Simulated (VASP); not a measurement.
Crystal: Rb2Ge.

```
Rb Ge
1.0
     0.00000    3.64681    3.64681
     3.64681    0.00000    3.64681
     3.64681    3.64681    0.00000
Rb Ge
2 1
Cartesian
  1.8234 1.8234 1.8234
  3.6468 3.6468 3.6468
  0.0000 0.0000 0.0000
```

The cell was generated, and may not be a known phase.

- Program: VASP 6.6.1
- Task: relaxation of cell and atoms
- Functional: PBE
- Potentials or basis: VASP PAW PBE potentials, release 64 (Rb_sv, Ge_d)
- Cutoff: 500 eV
- k mesh: 5 × 5 × 5
- Occupations: gaussian, width 0.2 eV
- Spin: no spin polarisation

At the start: pressure 7.9 GPa; volume 32.33 Å³/atom.

Question: Where does the relaxation end?

Answer: Over 5 steps the energy falls by 298.2 meV/atom and the volume is 51.12 Å³/atom (+58.1 %); space group F-43m (No. 216, to 0.1 Å) before and after.

The path:
```csv
step,energy change (eV),largest force (eV/Å),pressure (GPa),volume (Å³)
1,0.0000,0.0000,7.90,97.00
2,-0.7129,0.0000,2.42,121.15
3,-0.8687,0.0000,0.74,137.95
4,-0.8251,0.0000,-0.79,176.06
5,-0.8945,0.0000,-0.12,153.37
```

Final structure:
```
Rb Ge
1.0
     0.00000    4.24849    4.24849
     4.24849    0.00000    4.24849
     4.24849    4.24849    0.00000
Rb Ge
2 1
Direct
  0.25000 0.25000 0.25000
  0.50000 0.50000 0.50000
  0.00000 0.00000 0.00000
```

Caveat: the volume moved by over 15 % at a fixed basis, so the end points are rough.

The PBE cell relaxation behind this (3 atoms in its input) took 3.6 min on one MPI rank of Intel Xeon 8481C. The command was `mpirun -np 1 vasp_std > vasp.out`. The host was shared, so the time is rough.
